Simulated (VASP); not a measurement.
# Ir in VASP: single point with PBE

Aim: the single point of Ir with PBE.

Everything below comes from runs of VASP 6.6.1. Logs are shortened: lines on timing, memory, paths and dates and some standing lists are left out, and cuts for length are marked.

### Step 1. The cell of the first run

The cell holds a slab with vacuum, 6 atoms: a = 2.738 Å, b = 2.738 Å, c = 22.679 Å, α = 90.00°, β = 90.00°, γ = 90.00°.

### Step 2. Single point, PBE

File INCAR:

```
PREC = Accurate ; ENCUT = 400
EDIFF = 1E-6 ; ISMEAR = -1
SIGMA = 0.05 ; LREAL = False
LASPH = True ; NELM = 120
ALGO = Normal ; ISIF = 2
LWAVE = False ; LCHARG = False
LDIPOL = True ; IDIPOL = 3
DIPOL = 0.5 0.5 0.500 ; GGA = PE
NBANDS = 36 ; GGA_COMPAT = False
NELMDL = -8
```

File KPOINTS:

```
Automatic mesh
0
Gamma
  13 13 1
```

File POSCAR:

```
Ir
1.0
    2.7375635074      0.0000000000      0.0000000000
    0.0000000000      2.7375635074      0.0000000000
    0.0000000000      0.0000000000     22.6787000000
Ir
6
Direct
    0.2500000000      0.2500000000      0.2903742235
    0.7500000000      0.7500000000      0.3711590169
    0.2500000000      0.2500000000      0.4570461850
    0.7500000000      0.7500000000      0.5429538149
    0.2500000000      0.2500000000      0.6288409829
    0.7500000000      0.7500000000      0.7096257768
```

Potentials or basis: VASP PAW PBE potentials, release 64 (Ir).

Launch:

```
cat potpaw_PBE.64/Ir/POTCAR > POTCAR
mpirun -np 1 vasp_std > vasp.out
```

OUTCAR:

```text
PREC = Accurate
   ENCUT = 400
   EDIFF = 1E-6
   ISMEAR = -1
   LREAL = False
   LASPH = True
   NELM = 120
   ISIF = 2
   GGA = PE
   NELMDL = -8

 ion  position               nearest neighbor table
   1  0.250  0.250  0.290-   2 2.67   2 2.67   2 2.67   2 2.67
   2  0.750  0.750  0.371-   1 2.67   1 2.67   1 2.67   1 2.67   3 2.75   3 2.75   3 2.75   3 2.75

   3  0.250  0.250  0.457-   2 2.75   2 2.75   2 2.75   2 2.75   4 2.75   4 2.75   4 2.75   4 2.75

   4  0.750  0.750  0.543-   5 2.75   5 2.75   5 2.75   5 2.75   3 2.75   3 2.75   3 2.75   3 2.75

   5  0.250  0.250  0.629-   6 2.67   6 2.67   6 2.67   6 2.67   4 2.75   4 2.75   4 2.75   4 2.75

   6  0.750  0.750  0.710-   5 2.67   5 2.67   5 2.67   5 2.67

  LATTYP: Found a simple tetragonal cell.
 ALAT       =     2.7375635074
 C/A-ratio  =     8.2842644339

  Lattice vectors:

 A1 = (   2.7375635074,   0.0000000000,   0.0000000000)
 A2 = (   0.0000000000,   2.7375635074,   0.0000000000)
 A3 = (   0.0000000000,   0.0000000000,  22.6787000000)

Analysis of symmetry for initial positions (statically):
=====================================================================
 Subroutine PRICEL returns:
 Original cell was already a primitive cell.

 Routine SETGRP: Setting up the symmetry group for a
 simple tetragonal supercell.

 Subroutine GETGRP returns: Found 16 space group operations
 (whereof  4 operations were pure point group operations)
 out of a pool of 16 trial point group operations.

The static configuration has the point symmetry C_2h.
 The point group associated with its full space group is D_4h.

Analysis of symmetry for dynamics (positions and initial velocities):
=====================================================================
 Subroutine PRICEL returns:
 Original cell was already a primitive cell.

 Routine SETGRP: Setting up the symmetry group for a
 simple tetragonal supercell.

 Subroutine GETGRP returns: Found 16 space group operations
 (whereof  4 operations were pure point group operations)
 out of a pool of 16 trial point group operations.

The dynamic configuration has the point symmetry C_2h.
 The point group associated with its full space group is D_4h.

 Subroutine INISYM returns: Found 16 space group operations
 (whereof  4 operations are pure point group operations),
 and found     1 'primitive' translations

----------------------------------------------------------------------------------------

                                     Primitive cell

  volume of cell :     169.9599

  direct lattice vectors                    reciprocal lattice vectors
     2.737563507  0.000000000  0.000000000     0.365288329  0.000000000  0.000000000
     0.000000000  2.737563507  0.000000000     0.000000000  0.365288329  0.000000000
     0.000000000  0.000000000 22.678700000     0.000000000  0.000000000  0.044094238

  length of vectors
     2.737563507  2.737563507 22.678700000     0.365288329  0.365288329  0.044094238

  position of ions in fractional coordinates (direct lattice)
     0.250000000  0.250000000  0.290374224
     0.750000000  0.750000000  0.371159017
     0.250000000  0.250000000  0.457046185
     0.750000000  0.750000000  0.542953815
     0.250000000  0.250000000  0.628840983
     0.750000000  0.750000000  0.709625777

  ion indices of the primitive-cell ions
   primitive index   ion index
                 1           1
                 2           2
                 3           3
                 4           4
                 5           5
                 6           6

----------------------------------------------------------------------------------------

 KPOINTS: Automatic mesh

Automatic generation of k-mesh.
 Grid dimensions read from file:
 generate k-points for:   13   13    1

 Generating k-lattice:

  Cartesian coordinates                     Fractional coordinates (reciprocal lattice)
     0.028099102  0.000000000  0.000000000     0.076923077  0.000000000  0.000000000
     0.000000000  0.028099102  0.000000000     0.000000000  0.076923077  0.000000000
     0.000000000  0.000000000  0.044094238     0.000000000  0.000000000  1.000000000

  Length of vectors
     0.028099102  0.028099102  0.044094238

  Shift w.r.t. Gamma in fractional coordinates (k-lattice)
     0.000000000  0.000000000  0.000000000

 Subroutine IBZKPT returns following result:
 ===========================================

 Found     28 irreducible k-points:

 Following reciprocal coordinates:
            Coordinates               Weight
  0.000000  0.000000  0.000000      1.000000
  0.076923  0.000000  0.000000      4.000000
  0.153846  0.000000  0.000000      4.000000
  0.230769  0.000000  0.000000      4.000000
  0.307692  0.000000  0.000000      4.000000
  0.384615  0.000000  0.000000      4.000000
[... 16 lines left out ...]
  0.307692  0.307692  0.000000      4.000000
  0.384615  0.307692  0.000000      8.000000
 [... further k-points ...]
   k-points           NKPTS =     28   k-points in BZ     NKDIM =     28   number of bands    NBANDS=     36
   number of dos      NEDOS =    301   number of ions     NIONS =      6
   total plane-waves  NPLWV =  48600
   dimension x,y,z NGX =    18 NGY =   18 NGZ =  150
   dimension x,y,z NGXF=    36 NGYF=   36 NGZF=  300
   ions per type =               6
   NGX,Y,Z   is equivalent  to a cutoff of  10.93, 10.93, 11.00 a.u.
   NGXF,Y,Z  is equivalent  to a cutoff of  21.86, 21.86, 21.99 a.u.
 SYSTEM =  unknown system
   PREC   = accura    normal or accurate (medium, high low for compatibility)
   ISTART =      0    job   : 0-new  1-cont  2-samecut
   ICHARG =      2    charge: 1-file 2-atom 10-const
   ISPIN  =      1    spin polarized calculation?
   LNONCOLLINEAR =      F non collinear calculations
   LSORBIT =      F    spin-orbit coupling
   LASPH  =      T    aspherical Exc in radial PAW
   ENCUT  =  400.0 eV  29.40 Ry    5.42 a.u.   4.46  4.46 36.98*2*pi/ulx,y,z
   NELM   =    120;   NELMIN=  2; NELMDL= -8     # of ELM steps
   EDIFF  = 0.1E-05   stopping-criterion for ELM
   LREAL  =      F    real-space projection
[... 7 lines left out ...]
   TEBEG  =    0.0;   TEEND  =   0.0 temperature during run
   PSTRESS=    0.0 pullay stress
   NELECT =      54.0000    total number of electrons
   NUPDOWN=      -1.0000    fix difference up-down
   EMIN   =  10.00;   EMAX   =-10.00  energy-range for DOS
   EFERMI =   0.00;   METHOD = LEGACY
   ISMEAR =    -1;   SIGMA  =   0.05  broadening in eV -4-tet -1-fermi 0-gaus
   EFERMI_NEDOS =   21; number of points for ismear=-14 and -15
   IALGO  =     38    algorithm
   IMIX   =      4    mixing-type and parameters
     AMIX     =   0.40;   BMIX     =  1.00
     AMIX_MAG =   1.60;   BMIX_MAG =  1.00
  volume/ion in A,a.u.               =      28.33       191.16
  Fermi-wavevector in a.u.,A,eV,Ry     =   1.117096  2.111006 16.978763  1.247904
  Thomas-Fermi vector in A             =   2.253716
   LORBIT       =      0    0 simple, 1 ext, 2 COOP (PROOUT), +10 PAW based schemes
   GGA     = PE    functional components
   LHFCALC =     F    Hartree Fock is set to
   AEXX    =    0.0000 exact exchange contribution
   IVDW    =     0    specifies the selected vdW correction
   LEPSILON=     F    determine dielectric tensor
   LRPA    =     F    only Hartree local field effects (RPA)
 non-spin polarized calculation
  energy-cutoff  :      400.00
  volume of cell :      169.96
 maximum number of plane-waves:      3127
 NGX is ok and might be reduce to    18

 number of electron      53.9999978 magnetization

 dipolmoment           0.000000      0.000000      0.000000 electrons x Angstroem

 Free energy of the ion-electron system (eV)
  ---------------------------------------------------
  ext. energy  EPLUGINS =         0.00000000
  ---------------------------------------------------
  free energy    TOTEN  =       -50.46678164 eV

  energy without entropy =      -50.41118801  energy(sigma->0) =      -50.43898482

 E-fermi :   2.3569     XC(G=0):  -7.9656

 val. band max:        2.3557482234   @ k =   0.3077   0.1538   0.0000
 cond. band min:       2.3597336150   @ k =   0.4615   0.3846   0.0000
 fundamental gap:      0.0039853916
 Fermi energy:         2.3569049373

 k-point     1 :       0.0000    0.0000    0.0000
  band No.  band energies     occupation
      1      -8.1215      2.00000
      2      -7.2087      2.00000
      3      -5.7933      2.00000
      4      -5.1080      2.00000
      5      -4.5706      2.00000
      6      -4.5630      2.00000
[... 28 lines left out ...]
     35       3.6174      0.00000
     36       3.6174      0.00000

 k-point     2 :       0.0769    0.0000    0.0000
  band No.  band energies     occupation
      1      -7.9563      2.00000
      2      -7.0590      2.00000
      3      -5.6642      2.00000
      4      -4.9793      2.00000
      5      -4.4480      2.00000
      6      -4.4457      2.00000
[... 28 lines left out ...]
     35       3.6605      0.00000
     36       4.2873      0.00000

 k-point     3 :       0.1538    0.0000    0.0000
  band No.  band energies     occupation
      1      -7.4835      2.00000
      2      -6.6501      2.00000
      3      -5.3603      2.00000
      4      -4.6819      2.00000
      5      -4.2139      2.00000
      6      -4.1577      2.00000
[... 28 lines left out ...]
     35       3.6097      0.00000
     36       5.4194      0.00000
[... 742 lines left out ...]
 k-point    23 :       0.3077    0.3077    0.0000
  band No.  band energies     occupation
      1      -4.6762      2.00000
      2      -3.9933      2.00000
      3      -3.7754      2.00000
      4      -3.6205      2.00000
      5      -3.5614      2.00000
      6      -3.3109      2.00000
[... 28 lines left out ...]
     35       7.3653      0.00000
     36       8.8025      0.00000

 k-point    24 :       0.3846    0.3077    0.0000
  band No.  band energies     occupation
      1      -4.5606      2.00000
      2      -4.1465      2.00000
      3      -3.9984      2.00000
      4      -3.8908      2.00000
      5      -3.7219      2.00000
      6      -3.5409      2.00000
[... 28 lines left out ...]
     35       8.0876      0.00000
     36       8.5913      0.00000

 [... further k-points ...]

------------------------ aborting loop because EDIFF is reached ----------------------------------------

 vacuum level on the upper side and lower side of the slab       (xc-potential included)        -0.379        -0.379

  FORCE on cell =-STRESS in cart. coord.  units (eV):
  Direction    XX          YY          ZZ          XY          YZ          ZX
  --------------------------------------------------------------------------------------
  -------------------------------------------------------------------------------------
  Total       -3.0048735     -3.0048735      0.2900674      0.0000000      0.0000000     -0.0000000
  in kB      -28.3263241    -28.3263241      2.7344056      0.0000000      0.0000000     -0.0000000
  external PRESSURE =     -17.9727475 kB  Pullay stress =       0.0000000 kB

 VOLUME and BASIS-vectors are now :
 -----------------------------------------------------------------------------
  energy-cutoff  :      400.00
  volume of cell :      169.96
      direct lattice vectors                 reciprocal lattice vectors
     2.737563507  0.000000000  0.000000000     0.365288329  0.000000000  0.000000000
     0.000000000  2.737563507  0.000000000     0.000000000  0.365288329  0.000000000
     0.000000000  0.000000000 22.678700000     0.000000000  0.000000000  0.044094238

 POSITION                                       TOTAL-FORCE (eV/Angst)
 -----------------------------------------------------------------------------------
      0.68439      0.68439      6.58531        -0.000000      0.000000     -0.047785
      2.05317      2.05317      8.41740        -0.000000     -0.000000      0.024534
      0.68439      0.68439     10.36521         0.000000     -0.000000      0.003694
      2.05317      2.05317     12.31349         0.000000      0.000000     -0.003694
      0.68439      0.68439     14.26130        -0.000000     -0.000000     -0.024534
      2.05317      2.05317     16.09339        -0.000000      0.000000      0.047785
 -----------------------------------------------------------------------------------
    total drift:                                0.000000      0.000000      0.000012

  FREE ENERGIE OF THE ION-ELECTRON SYSTEM (eV)
  ---------------------------------------------------
  free  energy   TOTEN  =       -50.4667816361 eV

  energy  without entropy=      -50.4111880117  energy(sigma->0) =      -50.43898482

 vacuum level on the upper side and lower side of the slab         7.559         7.559
```

It took 5.8 min on 1 thread of Intel Xeon (Emerald Rapids), shared host; peak memory 0.25 GiB.

Results:

```
Free energy            : -50.4668 eV
Largest force          : 0.048 eV/Å
Band gap on the k mesh : zero (bands 27 and 28 overlap by 1.95 eV)
```

Forces in eV/Å, atoms in the order of the input:
```
Ir   0.000  0.000 -0.048
Ir   0.000  0.000  0.025
Ir   0.000  0.000  0.004
Ir   0.000  0.000 -0.004
Ir   0.000  0.000 -0.025
Ir   0.000  0.000  0.048
```

Caveat: spin-orbit coupling is left out, which moves the levels of the heavy elements.
